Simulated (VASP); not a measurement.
# Al5Cu in VASP: notebook

The runs below take Al5Cu through single point, with PBE.

All numbers are computed with VASP 6.6.1; they aren't measurements. Logs are shortened: lines on timing, memory, paths and dates and some standing lists are left out, and cuts for length are marked.

**1. The cell of the first run**

The typed cell holds 12 atoms: a = 2.792 Å, b = 4.990 Å, c = 13.622 Å, α = 81.57°, β = 89.98°, γ = 89.95°.

**2. Single point, PBE**

The input, INCAR:

```
ALGO = Fast
EDIFF = 1E-7
ENCUT = 520
GGA = PE
ISIF = 2
ISMEAR = 0
LASPH = T
LCHARG = F
LREAL = F
LWAVE = F
NBANDS = 38
NELM = 100
PREC = Accurate
SIGMA = 0.2
```

The input, KPOINTS:

```
k-points
0
Gamma
  8 4 2
```

The input, POSCAR:

```
Al5Cu
1.0
    1.3946423094     -2.4191696185     -0.0018227298
   -4.3098077675     -2.4897297053     -0.3619048339
   -0.8808948637     -0.5033765198    -13.5843643265
Al Cu
10 2
Direct
    0.4998618465      0.8143456569      0.3505209113
    0.9999853757      0.3143547672      0.3505051210
    0.5000766420      0.9019749483     -0.0023533806
    1.0001497071      0.4019887992     -0.0023645126
    0.4997670883      0.6970899257      0.6513187223
    0.9997845061      0.1970820410      0.6513453150
    1.0004236568      0.7009313842      0.1754596936
    0.5004373406      0.2009191925      0.1754395316
    0.9999037471      0.7948489696      0.8236912857
    0.4997630826      0.2948222570      0.8237108685
    0.9998105977      0.5908261237      0.5013771160
    0.5000364095      0.0908159349      0.5013493283
```

Potentials or basis: VASP PAW PBE potentials, release 64 (Al, Cu).

Launch:

```bash
cat potpaw_PBE.64/Al/POTCAR potpaw_PBE.64/Cu/POTCAR > POTCAR
mpirun -np 1 vasp_std > vasp.out
```

OUTCAR:

```text
EDIFF = 1E-7
   ENCUT = 520
   GGA = PE
   ISIF = 2
   ISMEAR = 0
   LASPH = T
   LREAL = F
   NELM = 100
   PREC = Accurate

 ion  position               nearest neighbor table
   1  0.500  0.814  0.351-  11 2.60  11 2.60  12 2.64   8 2.84   2 2.86   2 2.86   2 2.86   2 2.86
                             7 2.89   7 2.89
   2  1.000  0.314  0.351-  12 2.60  12 2.60  11 2.64   7 2.84   1 2.86   1 2.86   1 2.86   1 2.86
                             8 2.89   8 2.89
   3  0.500  0.902  0.998-  10 2.85   7 2.85   7 2.85   4 2.86   4 2.86   4 2.86   4 2.86   9 2.87
                             9 2.87   8 3.03
   4  0.000  0.402  0.998-   9 2.85   8 2.85   8 2.85   3 2.86   3 2.86   3 2.86   3 2.86  10 2.87
                            10 2.87   7 3.03
   5  0.500  0.697  0.651-  11 2.59  11 2.59  12 2.62   9 2.83   9 2.84  10 2.86   6 2.86   6 2.86
                             6 2.86   6 2.86
   6  1.000  0.197  0.651-  12 2.59  12 2.59  11 2.62  10 2.83  10 2.84   9 2.86   5 2.86   5 2.86
                             5 2.86   5 2.86
   7  0.000  0.701  0.175-   2 2.84   3 2.85   3 2.85   8 2.86   8 2.86   8 2.86   8 2.86   1 2.89
                             1 2.89   4 3.03
   8  0.500  0.201  0.175-   1 2.84   4 2.85   4 2.85   7 2.86   7 2.86   7 2.86   7 2.86   2 2.89
                             2 2.89   3 3.03
   9  1.000  0.795  0.824-   5 2.83   5 2.84   4 2.85   6 2.86  10 2.86  10 2.86  10 2.86  10 2.86
                             3 2.87   3 2.87
  10  0.500  0.295  0.824-   6 2.83   6 2.84   3 2.85   5 2.86   9 2.86   9 2.86   9 2.86   9 2.86
                             4 2.87   4 2.87
  11  1.000  0.591  0.501-   5 2.59   5 2.59   1 2.60   1 2.60   6 2.62   2 2.64
  12  0.500  0.091  0.501-   6 2.59   6 2.59   2 2.60   2 2.60   5 2.62   1 2.64

  LATTYP: Found a triclinic cell.
 ALAT       =     4.9904080101
 B/A-ratio  =     3.1385406063
 C/A-ratio  =     0.5595503740
 COS(alpha) =     0.0002792929
 COS(beta)  =     0.0009399159
 COS(gamma) =     0.5097355880

  Lattice vectors:

 A1 = (   4.3098077675,   2.4897297053,   0.3619048339)
 A2 = (   7.7387206713,   4.4760828908, -12.8605546587)
 A3 = (  -1.3946423094,   2.4191696185,   0.0018227298)

Analysis of symmetry for initial positions (statically):
=====================================================================
 Subroutine PRICEL returns:
 Original cell was already a primitive cell.

 Routine SETGRP: Setting up the symmetry group for a
 triclinic supercell.

 Subroutine GETGRP returns: Found  1 space group operations
 (whereof  1 operations were pure point group operations)
 out of a pool of  2 trial point group operations.

The static configuration has the point symmetry C_1 .

Analysis of symmetry for dynamics (positions and initial velocities):
=====================================================================
 Subroutine PRICEL returns:
 Original cell was already a primitive cell.

 Routine SETGRP: Setting up the symmetry group for a
 triclinic supercell.

 Subroutine GETGRP returns: Found  1 space group operations
 (whereof  1 operations were pure point group operations)
 out of a pool of  2 trial point group operations.

The dynamic configuration has the point symmetry C_1 .

 Subroutine INISYM returns: Found  1 space group operations
 (whereof  1 operations are pure point group operations),
 and found     1 'primitive' translations

----------------------------------------------------------------------------------------

                                     Primitive cell

  volume of cell :     187.7762

  direct lattice vectors                    reciprocal lattice vectors
     1.394642309 -2.419169618 -0.001822730     0.179145291 -0.310088289 -0.000126396
    -4.309807767 -2.489729705 -0.361904834    -0.175006017 -0.100901687  0.015087452
    -0.880894864 -0.503376520-13.584364326     0.004638347  0.002729757 -0.074015977

  length of vectors
     2.792384668  4.990408010 13.622199449     0.358117017  0.202573167  0.074211391

  position of ions in fractional coordinates (direct lattice)
     0.499861846  0.814345657  0.350520911
     0.999985376  0.314354767  0.350505121
     0.500076642  0.901974948  0.997646619
     0.000149707  0.401988799  0.997635487
     0.499767088  0.697089926  0.651318722
     0.999784506  0.197082041  0.651345315
     0.000423657  0.700931384  0.175459694
     0.500437341  0.200919193  0.175439532
     0.999903747  0.794848970  0.823691286
     0.499763083  0.294822257  0.823710869
     0.999810598  0.590826124  0.501377116
     0.500036409  0.090815935  0.501349328

  ion indices of the primitive-cell ions
   primitive index   ion index
                 1           1
                 2           2
                 3           3
                 4           4
                 5           5
                 6           6
                 7           7
                 8           8
                 9           9
                10          10
                11          11
                12          12

----------------------------------------------------------------------------------------

 KPOINTS: k-points

Automatic generation of k-mesh.
 Grid dimensions read from file:
 generate k-points for:    8    4    2

 Generating k-lattice:

  Cartesian coordinates                     Fractional coordinates (reciprocal lattice)
     0.022393161 -0.038761036 -0.000015799     0.125000000 -0.000000000 -0.000000000
    -0.043751504 -0.025225422  0.003771863    -0.000000000  0.250000000  0.000000000
     0.002319173  0.001364879 -0.037007988     0.000000000  0.000000000  0.500000000

  Length of vectors
     0.044764627  0.050643292  0.037105696

  Shift w.r.t. Gamma in fractional coordinates (k-lattice)
     0.000000000  0.000000000  0.000000000

 Subroutine IBZKPT returns following result:
 ===========================================

 Found     36 irreducible k-points:

 Following reciprocal coordinates:
            Coordinates               Weight
  0.000000  0.000000  0.000000      1.000000
  0.125000 -0.000000 -0.000000      2.000000
  0.250000 -0.000000 -0.000000      2.000000
  0.375000 -0.000000 -0.000000      2.000000
  0.500000 -0.000000 -0.000000      1.000000
  0.000000  0.250000  0.000000      2.000000
[... 16 lines left out ...]
  0.500000 -0.000000  0.500000      1.000000
  0.000000  0.250000  0.500000      2.000000
 [... further k-points ...]
   k-points           NKPTS =     36   k-points in BZ     NKDIM =     36   number of bands    NBANDS=     38
   number of dos      NEDOS =    301   number of ions     NIONS =     12
   total plane-waves  NPLWV = 103680
   dimension x,y,z NGX =    24 NGY =   40 NGZ =  108
   dimension x,y,z NGXF=    48 NGYF=   80 NGZF=  216
   ions per type =              10   2
   NGX,Y,Z   is equivalent  to a cutoff of  14.29, 13.33, 13.18 a.u.
   NGXF,Y,Z  is equivalent  to a cutoff of  28.58, 26.65, 26.36 a.u.
 SYSTEM =  unknown system
   PREC   = accura    normal or accurate (medium, high low for compatibility)
   ISTART =      0    job   : 0-new  1-cont  2-samecut
   ICHARG =      2    charge: 1-file 2-atom 10-const
   ISPIN  =      1    spin polarized calculation?
   LNONCOLLINEAR =      F non collinear calculations
   LSORBIT =      F    spin-orbit coupling
   LASPH  =      T    aspherical Exc in radial PAW
   ENCUT  =  520.0 eV  38.22 Ry    6.18 a.u.   5.19  9.28 25.33*2*pi/ulx,y,z
   NELM   =    100;   NELMIN=  2; NELMDL= -5     # of ELM steps
   EDIFF  = 0.1E-06   stopping-criterion for ELM
   LREAL  =      F    real-space projection
   EDIFFG = 0.1E-05   stopping-criterion for IOM
   NSW    =      0    number of steps for IOM
   IBRION =     -1    ionic relax: 0-MD 1-quasi-New 2-CG
   NFREE  =      0    steps in history (QN), initial steepest desc. (CG)
   ISIF   =      2    stress and relaxation
   ISYM   =      2    0-nonsym 1-usesym 2-fastsym
   POTIM  = 0.5000    time-step for ionic-motion
   TEBEG  =    0.0;   TEEND  =   0.0 temperature during run
   PSTRESS=    0.0 pullay stress
   NELECT =      52.0000    total number of electrons
   NUPDOWN=      -1.0000    fix difference up-down
   EMIN   =  10.00;   EMAX   =-10.00  energy-range for DOS
   EFERMI =   0.00;   METHOD = LEGACY
   ISMEAR =     0;   SIGMA  =   0.20  broadening in eV -4-tet -1-fermi 0-gaus
   EFERMI_NEDOS =   21; number of points for ismear=-14 and -15
   IALGO  =     68    algorithm
   IMIX   =      4    mixing-type and parameters
     AMIX     =   0.40;   BMIX     =  1.00
     AMIX_MAG =   1.60;   BMIX_MAG =  1.00
  volume/ion in A,a.u.               =      15.65       105.60
  Fermi-wavevector in a.u.,A,eV,Ry     =   1.067077  2.016483 15.492320  1.138653
  Thomas-Fermi vector in A             =   2.202682
   LORBIT       =      0    0 simple, 1 ext, 2 COOP (PROOUT), +10 PAW based schemes
   GGA     = PE    functional components
   LHFCALC =     F    Hartree Fock is set to
   AEXX    =    0.0000 exact exchange contribution
   IVDW    =     0    specifies the selected vdW correction
   LEPSILON=     F    determine dielectric tensor
   LRPA    =     F    only Hartree local field effects (RPA)
 non-spin polarized calculation
 RMM-DIIS sequential band-by-band and
 Gauss-broadening in eV      SIGMA  =   0.20
  energy-cutoff  :      520.00
  volume of cell :      187.78
 maximum number of plane-waves:      5096
 NGX is ok and might be reduce to    24
   NGX = 11   NGY = 19   NGZ = 51

 number of electron      52.0000010 magnetization

 Free energy of the ion-electron system (eV)
  ---------------------------------------------------
  ext. energy  EPLUGINS =         0.00000000
  ---------------------------------------------------
  free energy    TOTEN  =       -45.14740907 eV

  energy without entropy =      -45.06694172  energy(sigma->0) =      -45.10717540

 E-fermi :   7.9909     XC(G=0): -10.5303

 val. band max:        7.9621454950   @ k =   0.5000  -0.0000  -0.0000
 cond. band min:       7.9926582731   @ k =   0.0000   0.2500   0.0000
 fundamental gap:      0.0305127780
 Fermi energy:         7.9908942082

 k-point     1 :       0.0000    0.0000    0.0000
  band No.  band energies     occupation
      1      -3.0293      2.00000
      2      -2.3625      2.00000
      3      -1.9952      2.00000
      4       0.0798      2.00000
      5       0.5015      2.00000
      6       2.4873      2.00000
[... 30 lines left out ...]
     37      15.1963      0.00000
     38      15.5743      0.00000

 k-point     2 :       0.1250   -0.0000   -0.0000
  band No.  band energies     occupation
      1      -2.7326      2.00000
      2      -2.0707      2.00000
      3      -1.6985      2.00000
      4       0.3553      2.00000
      5       0.7971      2.00000
      6       2.7347      2.00000
[... 30 lines left out ...]
     37      13.6135      0.00000
     38      13.8368      0.00000

 k-point     3 :       0.2500   -0.0000   -0.0000
  band No.  band energies     occupation
      1      -1.8477      2.00000
      2      -1.2010      2.00000
      3      -0.8172      2.00000
      4       1.1635      2.00000
      5       1.6702      2.00000
      6       3.3818      2.00000
[... 30 lines left out ...]
     37      12.9949      0.00000
     38      13.0811      0.00000

 k-point     4 :       0.3750   -0.0000   -0.0000
  band No.  band energies     occupation
      1      -0.3917      2.00000
      2       0.2262      2.00000
      3       0.6168      2.00000
      4       2.4028      2.00000
      5       3.0521      2.00000
      6       3.6364      2.00000
[... 30 lines left out ...]
     37      10.9079      0.00000
     38      11.1437      0.00000
[... 703 lines left out ...]
      4       1.6822      2.00000
      5       3.6054      2.00000
      6       3.6254      2.00000
[... 30 lines left out ...]
     37      10.5014      0.00000
     38      10.7462      0.00000

 k-point    23 :       0.5000   -0.0000    0.5000
  band No.  band energies     occupation
      1       1.7161      2.00000
      2       1.7165      2.00000
      3       1.8267      2.00000
      4       1.8268      2.00000
      5       2.8539      2.00000
      6       2.8544      2.00000
[... 30 lines left out ...]
     37      10.7857      0.00000
     38      10.7931      0.00000

 k-point    24 :       0.0000    0.2500    0.5000
  band No.  band energies     occupation
      1      -2.5572      2.00000
      2      -2.3235      2.00000
      3      -1.0816      2.00000
      4      -0.4341      2.00000
      5       0.2858      2.00000
      6       0.7331      2.00000
[... 30 lines left out ...]
     37      14.5312      0.00000
     38      14.9618      0.00000

 [... further k-points ...]
[... 5 lines left out ...]
  --------------------------------------------------------------------------------------
  -------------------------------------------------------------------------------------
  Total        0.2065954      0.1057796      0.1811093      0.0483852      0.0396719      0.0752090
  in kB        1.7627501      0.9025515      1.5452932      0.4128406      0.3384952      0.6417116
  external PRESSURE =       1.4035316 kB  Pullay stress =       0.0000000 kB

 VOLUME and BASIS-vectors are now :
 -----------------------------------------------------------------------------
  energy-cutoff  :      520.00
  volume of cell :      187.78
      direct lattice vectors                 reciprocal lattice vectors
     1.394642309 -2.419169618 -0.001822730     0.179145291 -0.310088289 -0.000126396
    -4.309807767 -2.489729705 -0.361904834    -0.175006017 -0.100901687  0.015087452
    -0.880894864 -0.503376520-13.584364326     0.004638347  0.002729757 -0.074015977

 POSITION                                       TOTAL-FORCE (eV/Angst)
 -----------------------------------------------------------------------------------
     -3.12132     -3.41320     -5.05723        -0.001206     -0.001277      0.012834
     -0.26894     -3.37823     -4.87698        -0.001596     -0.000918      0.012212
     -4.06873     -3.95764    -13.87974         0.001841      0.000715     -0.002472
     -2.61110     -1.50339    -13.69773         0.001243      0.001222     -0.002867
     -2.88107     -3.27245     -9.10094         0.000196     -0.000134     -0.019432
     -0.02881     -3.23720     -8.92126         0.000433     -0.000265     -0.016847
     -3.17485     -1.83448     -2.63718        -0.001540     -0.000251      0.005459
     -0.32254     -1.79919     -2.45686        -0.001948     -0.000537      0.004813
     -2.75672     -4.81252    -11.47880         0.000906      0.001250     -0.002913
     -1.29924     -2.35768    -11.29720         0.000483     -0.000337     -0.002006
     -1.59363     -4.14209     -7.02653         0.001374      0.000040      0.006666
     -0.13566     -1.68815     -6.84429        -0.000185      0.000492      0.004555
 -----------------------------------------------------------------------------------
    total drift:                                0.001806      0.001823      0.001118

  FREE ENERGIE OF THE ION-ELECTRON SYSTEM (eV)
  ---------------------------------------------------
  free  energy   TOTEN  =       -45.1474090724 eV

  energy  without entropy=      -45.0669417206  energy(sigma->0) =      -45.10717540
```

It took 7.3 min on 1 thread of Intel Xeon Platinum 8259CL at 2.50GHz (Skylake/Cascade Lake), shared host; peak memory 0.41 GiB.

Results:

* Free energy: -45.1474 eV
* Pressure: 0.1 GPa
* Largest force: 0.019 eV/Å
* Band gap on the k mesh: zero (band 26 reaches 9.96 eV, above the bottom of band 27 at 6.88 eV)

Forces on the atoms (eV/Å):
```
Al  -0.001 -0.001  0.013
Al  -0.002 -0.001  0.012
Al   0.002  0.001 -0.002
Al   0.001  0.001 -0.003
Al   0.000  0.000 -0.019
Al   0.000  0.000 -0.017
Al  -0.002  0.000  0.005
Al  -0.002 -0.001  0.005
Al   0.001  0.001 -0.003
Al   0.000  0.000 -0.002
Cu   0.001  0.000  0.007
Cu   0.000  0.000  0.005
```

Levels at points of the mesh, in eV from the Fermi level:
| k point | band 23 | band 24 | band 25 | band 26 | band 27 | band 28 | band 29 | band 30 |
| --- | --- | --- | --- | --- | --- | --- | --- | --- |
| (0.00, 0.00, 0.00) | -2.68 | -2.60 | -1.75 | -0.62 | 0.15 | 0.46 | 0.93 | 1.55 |
| (0.50, 0.00, 0.00) | -0.54 | -0.54 | -0.14 | -0.14 | -0.03 | -0.03 | 0.51 | 0.51 |
| (0.00, 0.50, 0.00) | -1.02 | -1.02 | 1.70 | 1.70 | 2.12 | 2.12 | 2.86 | 2.86 |
| (0.50, 0.50, 0.00) | -2.34 | -2.33 | -1.18 | -1.18 | -1.11 | -1.10 | 0.15 | 0.15 |
| (0.00, 0.00, 0.50) | -2.48 | -1.76 | -1.39 | -1.19 | -0.39 | -0.37 | 1.12 | 2.26 |
| (0.50, 0.00, 0.50) | -0.57 | -0.57 | -0.42 | -0.42 | 0.10 | 0.10 | 0.27 | 0.27 |
| (0.00, 0.50, 0.50) | -0.60 | -0.60 | 1.49 | 1.49 | 2.03 | 2.03 | 2.63 | 2.63 |
| (0.50, 0.50, 0.50) | -2.28 | -2.28 | -1.38 | -1.38 | -0.69 | -0.68 | 0.12 | 0.13 |

**3. Single point, PBE**

The input, INCAR:

```
PREC = Accurate ; ENCUT = 520
EDIFF = 1E-6 ; ISMEAR = 0
SIGMA = 0.1 ; LREAL = F
LASPH = T ; NELM = 100
ALGO = Fast ; ISIF = 2
LWAVE = F ; LCHARG = T
GGA = PE ; LELF = T
LVHAR = T ; NBANDS = 22
```

The input, KPOINTS:

```
regular mesh
0
Gamma
  16 16 4
```

The input, POSCAR:

```
Al5Cu
1.0
    2.4664714343     -1.4232633066      0.0247831884
    2.4664714343      1.4232633066      0.0247831884
   -1.8401979164      0.0000000000     13.3551322159
Al Cu
5 1
Direct
    0.3018957957      0.3018957957      0.6503092228
    0.4147759011      0.4147759011      0.0013803212
    0.1999219798      0.1999219798      0.3487396045
    0.6905300442      0.6905300442      0.8238233933
    0.8075065445      0.8075065445      0.1763705300
    0.5849107562      0.5849107562      0.4993769281
```

Potentials or basis: VASP PAW PBE potentials, release 64 (Al, Cu).

Launch:

```bash
cat potpaw_PBE.64/Al/POTCAR potpaw_PBE.64/Cu/POTCAR > POTCAR
mpirun -np 1 vasp_std > vasp.out
```

Run time: 13 min. Hardware: 1 thread of Intel Xeon Platinum 8259CL at 2.50GHz (Skylake/Cascade Lake), shared host; peak memory 0.62 GiB.

It converged, with:

```yaml
Free_energy: -22.6043 eV
Pressure: -0.5 GPa
Largest_force: 0.017 eV/Å
Band_gap_on_the_k_mesh: zero (band 13 reaches 10.78 eV, above the bottom of band 14 at 6.81 eV)
```

Forces in eV/Å, atoms in the order of the input:
```
Al   0.000  0.000  0.017
Al   0.000  0.000 -0.001
Al   0.000  0.000 -0.014
Al   0.000  0.000 -0.002
Al   0.000  0.000  0.000
Cu  -0.001  0.000 -0.001
```

Levels at points of the mesh, in eV from the Fermi level:
| k point | band 9 | band 10 | band 11 | band 12 | band 13 | band 14 | band 15 | band 16 | band 17 | band 18 |
| --- | --- | --- | --- | --- | --- | --- | --- | --- | --- | --- |
| (0.00, 0.00, 0.00) | -3.48 | -3.22 | -3.22 | -2.68 | 1.67 | 2.52 | 8.37 | 9.09 | 10.92 | 10.94 |
| (0.50, 0.00, 0.00) | -3.41 | -2.68 | -2.62 | -2.48 | -1.40 | -1.26 | -0.09 | 0.99 | 2.15 | 2.93 |
| (0.50, 0.50, 0.00) | -3.41 | -2.90 | -2.68 | -2.50 | -1.64 | -0.68 | 0.11 | 0.76 | 1.27 | 3.71 |
| (0.00, 0.00, 0.50) | -3.48 | -3.22 | -3.22 | -1.33 | -0.29 | 4.92 | 5.68 | 10.87 | 10.88 | 11.13 |
| (0.50, 0.00, 0.50) | -3.41 | -2.89 | -2.68 | -2.47 | -1.61 | -0.74 | 0.06 | 0.85 | 1.35 | 3.64 |
| (0.50, 0.50, 0.50) | -3.41 | -2.68 | -2.60 | -2.45 | -1.47 | -1.22 | -0.15 | 1.06 | 2.22 | 2.84 |
